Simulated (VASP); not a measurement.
# Mg3TiCu4 (P-43m) in VASP: a series of runs

Mg3TiCu4 is run at these levels: PBE; tasks: single point.

All numbers are computed with VASP 6.6.1; they aren't measurements. Logs are shortened: lines on timing, memory, paths and dates and some standing lists are left out, and cuts for length are marked.

**1. The cell of the first run**

Symmetry: P-43m, No. 215, cubic system. Conventional cell: a = 5.347 Å, b = 5.347 Å, c = 5.347 Å, α = 90.00°, β = 90.00°, γ = 90.00°. Within 3.5 Å of Mg (site symmetry -42m) lie 4 Cu at 2.66 Å and 2 Ti at 2.67 Å. Within 3.5 Å of Ti (site symmetry -43m) lie 6 Mg at 2.67 Å and 4 Cu at 3.06 Å. Cu (site symmetry 3m) has 3 Cu at 2.57 Å and 3 Mg at 2.66 Å and 1 Ti at 3.06 Å within 3.4 Å.

The cell was generated, and may not be a known phase.

**2. Single point, PBE**

File INCAR:

```
PREC     = Accurate       # precision mode
ENCUT    = 600            # plane-wave cutoff, eV
EDIFF    = 1E-6           # SCF threshold, eV
ISMEAR   = 0              # smearing method
SIGMA    = 0.2            # smearing width, eV
LREAL    = False          # projectors in reciprocal space
LASPH    = True           # aspherical terms in the spheres
NELM     = 120            # most SCF steps
ALGO     = Normal         # electronic algorithm
ISIF     = 2              # what is computed and relaxed
LWAVE    = False          # write WAVECAR
LCHARG   = False          # write CHGCAR
GGA      = PE             # functional
NBANDS   = 41             # bands
GGA_COMPAT= False
```

File KPOINTS:

```
regular mesh
0
Gamma
  3 3 3
```

File POSCAR:

```
Mg3TiCu4
1.0
    5.3465756845      0.0000000000      0.0000000000
    0.0000000000      5.3465756845      0.0000000000
    0.0000000000      0.0000000000      5.3465756845
Mg Ti Cu
3 1 4
Direct
    0.0000000000      0.0000000000      0.5000000000
    0.0000000000      0.5000000000      0.0000000000
    0.5000000000      0.0000000000      0.0000000000
    0.0000000000      0.0000000000      0.0000000000
    0.6699666898      0.6699666898      0.3300333102
    0.6699666898      0.3300333102      0.6699666898
    0.3300333102      0.6699666898      0.6699666898
    0.3300333102      0.3300333102      0.3300333102
```

Potentials or basis: VASP PAW PBE potentials, release 64 (Mg, Ti_sv, Cu).

Run with:

```console
$ cat potpaw_PBE.64/Mg/POTCAR potpaw_PBE.64/Ti_sv/POTCAR potpaw_PBE.64/Cu/POTCAR > POTCAR
$ mpirun -np 1 vasp_std > vasp.out
```

OUTCAR:

```text
PREC = Accurate
   ENCUT = 600
   EDIFF = 1E-6
   ISMEAR = 0
   LREAL = False
   LASPH = True
   NELM = 120
   ISIF = 2
   GGA = PE

 ion  position               nearest neighbor table
   1  0.000  0.000  0.500-   5 2.66   6 2.66   7 2.66   8 2.66   4 2.67   4 2.67
   2  0.000  0.500  0.000-   5 2.66   6 2.66   7 2.66   8 2.66   4 2.67   4 2.67
   3  0.500  0.000  0.000-   5 2.66   6 2.66   7 2.66   8 2.66   4 2.67   4 2.67
   4  0.000  0.000  0.000-   1 2.67   2 2.67   3 2.67   1 2.67   2 2.67   3 2.67
   5  0.670  0.670  0.330-   6 2.57   7 2.57   8 2.57   1 2.66   2 2.66   3 2.66
   6  0.670  0.330  0.670-   5 2.57   7 2.57   8 2.57   1 2.66   2 2.66   3 2.66
   7  0.330  0.670  0.670-   5 2.57   6 2.57   8 2.57   1 2.66   2 2.66   3 2.66
   8  0.330  0.330  0.330-   5 2.57   6 2.57   7 2.57   1 2.66   2 2.66   3 2.66

  LATTYP: Found a simple cubic cell.
 ALAT       =     5.3465756845

  Lattice vectors:

 A1 = (   5.3465756845,   0.0000000000,   0.0000000000)
 A2 = (   0.0000000000,   5.3465756845,   0.0000000000)
 A3 = (   0.0000000000,   0.0000000000,   5.3465756845)

Analysis of symmetry for initial positions (statically):
=====================================================================
 Subroutine PRICEL returns:
 Original cell was already a primitive cell.

 Routine SETGRP: Setting up the symmetry group for a
 simple cubic supercell.

 Subroutine GETGRP returns: Found 24 space group operations
 (whereof 24 operations were pure point group operations)
 out of a pool of 48 trial point group operations.

The static configuration has the point symmetry T_d .

Analysis of symmetry for dynamics (positions and initial velocities):
=====================================================================
 Subroutine PRICEL returns:
 Original cell was already a primitive cell.

 Routine SETGRP: Setting up the symmetry group for a
 simple cubic supercell.

 Subroutine GETGRP returns: Found 24 space group operations
 (whereof 24 operations were pure point group operations)
 out of a pool of 48 trial point group operations.

The dynamic configuration has the point symmetry T_d .

 Subroutine INISYM returns: Found 24 space group operations
 (whereof 24 operations are pure point group operations),
 and found     1 'primitive' translations

----------------------------------------------------------------------------------------

                                     Primitive cell

  volume of cell :     152.8365

  direct lattice vectors                    reciprocal lattice vectors
     5.346575685  0.000000000  0.000000000     0.187035602  0.000000000  0.000000000
     0.000000000  5.346575685  0.000000000     0.000000000  0.187035602  0.000000000
     0.000000000  0.000000000  5.346575685     0.000000000  0.000000000  0.187035602

  length of vectors
     5.346575685  5.346575685  5.346575685     0.187035602  0.187035602  0.187035602

  position of ions in fractional coordinates (direct lattice)
     0.000000000  0.000000000  0.500000000
     0.000000000  0.500000000  0.000000000
     0.500000000  0.000000000  0.000000000
     0.000000000  0.000000000  0.000000000
     0.669966690  0.669966690  0.330033310
     0.669966690  0.330033310  0.669966690
     0.330033310  0.669966690  0.669966690
     0.330033310  0.330033310  0.330033310

  ion indices of the primitive-cell ions
   primitive index   ion index
                 1           1
                 2           2
                 3           3
                 4           4
                 5           5
                 6           6
                 7           7
                 8           8

----------------------------------------------------------------------------------------

 KPOINTS: regular mesh

Automatic generation of k-mesh.
 Grid dimensions read from file:
 generate k-points for:    3    3    3

 Generating k-lattice:

  Cartesian coordinates                     Fractional coordinates (reciprocal lattice)
     0.062345201  0.000000000  0.000000000     0.333333333  0.000000000  0.000000000
     0.000000000  0.062345201  0.000000000     0.000000000  0.333333333  0.000000000
     0.000000000  0.000000000  0.062345201     0.000000000  0.000000000  0.333333333

  Length of vectors
     0.062345201  0.062345201  0.062345201

  Shift w.r.t. Gamma in fractional coordinates (k-lattice)
     0.000000000  0.000000000  0.000000000

 Subroutine IBZKPT returns following result:
 ===========================================

 Found      4 irreducible k-points:

 Following reciprocal coordinates:
            Coordinates               Weight
  0.000000  0.000000  0.000000      1.000000
  0.333333  0.000000  0.000000      6.000000
  0.333333  0.333333  0.000000     12.000000
  0.333333  0.333333  0.333333      8.000000
   k-points           NKPTS =      4   k-points in BZ     NKDIM =      4   number of bands    NBANDS=     41
   number of dos      NEDOS =    301   number of ions     NIONS =      8
   total plane-waves  NPLWV = 110592
   dimension x,y,z NGX =    48 NGY =   48 NGZ =   48
   dimension x,y,z NGXF=    96 NGYF=   96 NGZF=   96
   ions per type =               3   1   4
   NGX,Y,Z   is equivalent  to a cutoff of  14.93, 14.93, 14.93 a.u.
   NGXF,Y,Z  is equivalent  to a cutoff of  29.85, 29.85, 29.85 a.u.
 SYSTEM =  unknown system
   PREC   = accura    normal or accurate (medium, high low for compatibility)
   ISTART =      0    job   : 0-new  1-cont  2-samecut
   ICHARG =      2    charge: 1-file 2-atom 10-const
   ISPIN  =      1    spin polarized calculation?
   LNONCOLLINEAR =      F non collinear calculations
   LSORBIT =      F    spin-orbit coupling
   LASPH  =      T    aspherical Exc in radial PAW
   ENCUT  =  600.0 eV  44.10 Ry    6.64 a.u.  10.68 10.68 10.68*2*pi/ulx,y,z
   NELM   =    120;   NELMIN=  2; NELMDL= -5     # of ELM steps
   EDIFF  = 0.1E-05   stopping-criterion for ELM
   LREAL  =      F    real-space projection
   EDIFFG = 0.1E-04   stopping-criterion for IOM
   NSW    =      0    number of steps for IOM
   IBRION =     -1    ionic relax: 0-MD 1-quasi-New 2-CG
   NFREE  =      0    steps in history (QN), initial steepest desc. (CG)
   ISIF   =      2    stress and relaxation
   ISYM   =      2    0-nonsym 1-usesym 2-fastsym
   POTIM  = 0.5000    time-step for ionic-motion
   TEBEG  =    0.0;   TEEND  =   0.0 temperature during run
   PSTRESS=    0.0 pullay stress
   NELECT =      62.0000    total number of electrons
   NUPDOWN=      -1.0000    fix difference up-down
   EMIN   =  10.00;   EMAX   =-10.00  energy-range for DOS
   EFERMI =   0.00;   METHOD = LEGACY
   ISMEAR =     0;   SIGMA  =   0.20  broadening in eV -4-tet -1-fermi 0-gaus
   EFERMI_NEDOS =   21; number of points for ismear=-14 and -15
   IALGO  =     38    algorithm
   IMIX   =      4    mixing-type and parameters
     AMIX     =   0.40;   BMIX     =  1.00
     AMIX_MAG =   1.60;   BMIX_MAG =  1.00
  volume/ion in A,a.u.               =      19.10       128.92
  Fermi-wavevector in a.u.,A,eV,Ry     =   1.211889  2.290139 19.982551  1.468676
  Thomas-Fermi vector in A             =   2.347391
   LORBIT       =      0    0 simple, 1 ext, 2 COOP (PROOUT), +10 PAW based schemes
   GGA     = PE    functional components
   LHFCALC =     F    Hartree Fock is set to
   AEXX    =    0.0000 exact exchange contribution
   IVDW    =     0    specifies the selected vdW correction
   LEPSILON=     F    determine dielectric tensor
   LRPA    =     F    only Hartree local field effects (RPA)
 non-spin polarized calculation
 Gauss-broadening in eV      SIGMA  =   0.20
  energy-cutoff  :      600.00
  volume of cell :      152.84
 maximum number of plane-waves:      5137
 NGX is ok and might be reduce to    48

 number of electron      62.0000006 magnetization

 Free energy of the ion-electron system (eV)
  ---------------------------------------------------
  ext. energy  EPLUGINS =         0.00000000
  ---------------------------------------------------
  free energy    TOTEN  =       -22.93842597 eV

  energy without entropy =      -22.77375705  energy(sigma->0) =      -22.85609151

 E-fermi :   3.5410     XC(G=0):  -9.7421

 val. band max:        3.4894085523   @ k =   0.3333   0.3333   0.0000
 cond. band min:       3.6273617672   @ k =   0.3333   0.3333   0.0000
 fundamental gap:      0.1379532149
 Fermi energy:         3.5409707767

 k-point     1 :       0.0000    0.0000    0.0000
  band No.  band energies     occupation
      1     -53.3445      2.00000
      2     -29.6395      2.00000
      3     -29.6395      2.00000
      4     -29.6395      2.00000
      5      -3.0911      2.00000
      6       0.2344      2.00000
[... 33 lines left out ...]
     40       7.6814      0.00000
     41       7.6814      0.00000

 k-point     2 :       0.3333    0.0000    0.0000
  band No.  band energies     occupation
      1     -53.3444      2.00000
      2     -29.6407      2.00000
      3     -29.6395      2.00000
      4     -29.6395      2.00000
      5      -2.5058      2.00000
      6      -0.8512      2.00000
[... 33 lines left out ...]
     40       7.0806      0.00000
     41       8.1700      0.00000

 k-point     3 :       0.3333    0.3333    0.0000
  band No.  band energies     occupation
      1     -53.3444      2.00000
      2     -29.6407      2.00000
      3     -29.6407      2.00000
      4     -29.6396      2.00000
      5      -1.9551      2.00000
      6      -0.6413      2.00000
[... 33 lines left out ...]
     40       7.6766      0.00000
     41       7.8116      0.00000

 k-point     4 :       0.3333    0.3333    0.3333
  band No.  band energies     occupation
      1     -53.3443      2.00000
      2     -29.6407      2.00000
      3     -29.6407      2.00000
      4     -29.6407      2.00000
      5      -1.4572      2.00000
      6      -0.4577      2.00000
[... 33 lines left out ...]
     40       8.2859      0.00000
     41       9.2726      0.00000

------------------------ aborting loop because EDIFF is reached ----------------------------------------

  FORCE on cell =-STRESS in cart. coord.  units (eV):
  Direction    XX          YY          ZZ          XY          YZ          ZX
  --------------------------------------------------------------------------------------
  -------------------------------------------------------------------------------------
  Total        0.2135296      0.2135296      0.2135296      0.0000000     -0.0000000      0.0000000
  in kB        2.2384192      2.2384192      2.2384192      0.0000000     -0.0000000      0.0000000
  external PRESSURE =       2.2384192 kB  Pullay stress =       0.0000000 kB

 VOLUME and BASIS-vectors are now :
 -----------------------------------------------------------------------------
  energy-cutoff  :      600.00
  volume of cell :      152.84
      direct lattice vectors                 reciprocal lattice vectors
     5.346575685  0.000000000  0.000000000     0.187035602  0.000000000  0.000000000
     0.000000000  5.346575685  0.000000000     0.000000000  0.187035602  0.000000000
     0.000000000  0.000000000  5.346575685     0.000000000  0.000000000  0.187035602

 POSITION                                       TOTAL-FORCE (eV/Angst)
 -----------------------------------------------------------------------------------
      0.00000      0.00000      2.67329         0.000000      0.000000      0.000000
      0.00000      2.67329      0.00000         0.000000      0.000000      0.000000
      2.67329      0.00000      0.00000         0.000000     -0.000000      0.000000
      0.00000      0.00000      0.00000         0.000000      0.000000      0.000000
      3.58203      3.58203      1.76455         0.007486      0.007486     -0.007486
      3.58203      1.76455      3.58203         0.007486     -0.007486      0.007486
      1.76455      3.58203      3.58203        -0.007486      0.007486      0.007486
      1.76455      1.76455      1.76455        -0.007486     -0.007486     -0.007486
 -----------------------------------------------------------------------------------
    total drift:                               -0.000000     -0.000000      0.000000

  FREE ENERGIE OF THE ION-ELECTRON SYSTEM (eV)
  ---------------------------------------------------
  free  energy   TOTEN  =       -22.9384259703 eV

  energy  without entropy=      -22.7737570520  energy(sigma->0) =      -22.85609151
```

Wall time 78 s (1 thread of Intel Xeon (Emerald Rapids), shared host); peak memory 0.33 GiB.

What came out:

```
Free energy            : -22.9384 eV
Pressure               : 0.2 GPa
Largest force          : 0.013 eV/Å
Band gap on the k mesh : zero (bands 31 and 32 overlap by 0.19 eV)
```

Forces in eV/Å, atoms in the order of the input:
```
Mg   0.000  0.000  0.000
Mg   0.000  0.000  0.000
Mg   0.000  0.000  0.000
Ti   0.000  0.000  0.000
Cu   0.007  0.007 -0.007
Cu   0.007 -0.007  0.007
Cu  -0.007  0.007  0.007
Cu  -0.007 -0.007 -0.007
```

Caveat: the k points lie up to 0.39 Å⁻¹ apart.

[end of part 1 of 2]

The gap in the log of VASP goes by the Fermi energy; the results here count the filled bands.